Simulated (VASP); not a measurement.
A run of VASP 6.6.1:

File INCAR:

```
ALGO     = Normal         # electronic algorithm
EDIFF    = 1E-8           # SCF threshold, eV
ENCUT    = 520            # plane-wave cutoff, eV
GGA      = PE             # functional
ISIF     = 2              # what is computed and relaxed
ISMEAR   = -1             # smearing method
ISPIN    = 2              # spin polarisation
LASPH    = True           # aspherical terms in the spheres
LCHARG   = False          # write CHGCAR
LEFG     = True         
LMAXMIX  = 4              # l up to which the mixer works
LORBIT   = 11             # projections on sites
LREAL    = False          # projectors in reciprocal space
LWAVE    = False          # write WAVECAR
MAGMOM   = 4              # initial moments
NBANDS   = 16             # bands
NELM     = 150            # most SCF steps
PREC     = Accurate       # precision mode
SIGMA    = 0.03           # smearing width, eV
```

KPOINTS

```
k-points
0
Gamma
  20 20 20
```

Contents of POSCAR:

```
Mn
1.0
   -1.3744923044      1.3744923044      1.3744923044
    1.3744923044     -1.3744923044      1.3744923044
    1.3744923044      1.3744923044     -1.3744923044
Mn
1
Direct
    0.0000000000      0.0000000000      0.0000000000
```

Potentials or basis: VASP PAW PBE potentials, release 64 (Mn_pv).

The run is started by

```sh
$ cat potpaw_PBE.64/Mn_pv/POTCAR > POTCAR
$ mpirun -np 1 vasp_std > vasp.out
```

Hardware: 1 thread of Intel(R) Xeon(R) 6975P-C (Granite Rapids), with other jobs on the host.

How long does it take, and how much memory?

Run time: 45 s on 1 thread of Intel(R) Xeon(R) 6975P-C (Granite Rapids), on a shared host, peak memory 0.18 GiB. Counts: scf iterations 20, k points 256.
